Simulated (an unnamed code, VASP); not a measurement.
One calculation of PbS, two programs

```
Pb S
1.0
     0.00000    2.98723    2.98723
     2.98723    0.00000    2.98723
     2.98723    2.98723    0.00000
Pb S
1 1
Direct
  0.00000 0.00000 0.00000
  0.50000 0.50000 0.50000
```

Alike in both runs: task single point; functional HSE06; k mesh 6 × 6 × 6; no spin polarisation.

```csv
,VASP,unnamed code
version,VASP 6.6.1,unnamed code
potentials or method,"VASP PAW PBE potentials, release 64 (Pb_d, S)","plane waves, PAW"
plane-wave cutoff (eV),520,420
occupations,"gaussian, width 0.01 eV",fixed
valence electrons in the cell,20,20
```

The unnamed code gave:

| Item | Value |
| --- | --- |
| gap on the k mesh at the Fermi level (eV) | 0.88 |
| pressure (GPa) | -0.2 |

**Question.** What did VASP give for the same quantities?

**Answer.** gap on the k mesh at the Fermi level (eV): 0.88; pressure (GPa): -0.3.

The unnamed code's warnings: stress exchange threshold loose, stress scf threshold loose.

Neither program's run includes spin-orbit coupling.

Time and hardware:

|  | VASP | unnamed code |
| --- | --- | --- |
| wall time | not given | 36 s |
| run on | 1 core | 2 threads |
| processor | Intel Xeon Platinum 8375C (Ice Lake) | AMD EPYC 7R13 (Zen 3) |
| GPUs | none | 1 NVIDIA H100 GPU |
| launch command | `mpirun -np 1 vasp_std > vasp.out` | not recorded |

Each run was timed once on a shared host, so it is rough. A time includes anything else that the run computed. The unnamed code was a development build. These times show the scale of the cost.
